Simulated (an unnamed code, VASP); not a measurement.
## YMg2GaC6N6 in VASP and in the unnamed code

```xyz
16
Lattice="0.0000 5.7035 5.7035 5.7035 0.0000 5.7035 5.7035 5.7035 0.0000" Properties=species:S:1:pos:R:3 pbc="T T T"
Y     5.7035    5.7035    5.7035
Mg    2.8517    2.8517    2.8517
Mg    8.5552    8.5552    8.5552
Ga    0.0000    0.0000    0.0000
C     2.1575    5.7035    5.7035
C     5.7035    2.1575    5.7035
C     5.7035    5.7035    2.1575
C     9.2494    5.7035    5.7035
C     5.7035    9.2494    5.7035
C     5.7035    5.7035    9.2494
N     3.3250    5.7035    5.7035
N     5.7035    3.3250    5.7035
N     5.7035    5.7035    3.3250
N     8.0819    5.7035    5.7035
N     5.7035    8.0819    5.7035
N     5.7035    5.7035    8.0819
```

Alike in both runs: functional PBE; k mesh 6 × 6 × 6; occupations gaussian, width 0.02 eV; no spin polarisation.

The unnamed code relaxed the structure, and its values are those at the end. VASP's run is a single point on that final structure, the one shown.

|  | VASP | unnamed code |
| --- | --- | --- |
| version | VASP 6.6.1 | unnamed code |
| potentials or method | VASP PAW PBE potentials, release 64 (Y_sv, Mg, Ga_d, C, N) | scalar-relativistic, plane waves, PAW |
| plane-wave cutoff (eV) | 520 | 420 |
| valence electrons in the cell | 82 | 98 |

The unnamed code gave:

```
gap on the k mesh at the Fermi level (eV) : 0.58
least direct gap on the mesh (eV)         : 0.62
pressure (GPa)                            : 0.0
rms of the force components (eV/Å)        : 0.001
```

Q: Estimate VASP's values.

A: gap on the k mesh at the Fermi level (eV): 0.58; least direct gap on the mesh (eV): 0.63; pressure (GPa): 0.3; rms of the force components (eV/Å): 0.207.

One of these differences is far larger than is usual between the two programs; its cause wasn't traced. VASP's potentials hold 82 valence electrons a cell and the unnamed code's 98, so a difference there can come from the potentials and not from the codes.

Noted on VASP's run: the standard files for N, O and F lose accuracy on very short bonds.

How long it took:

- unnamed code: 34 s of wall time on 1 thread of an AMD EPYC 9R45 (Zen 5), started by `dft run input.yaml --threads 1 --pin off --max-ram 2560MiB --backend cpu --events-out ev --progress --plain --runs-dir out`.

Each run was timed once on a shared host, so it is rough. The unnamed code's time covers its whole relaxation, of 4 steps. The unnamed code was a development build.
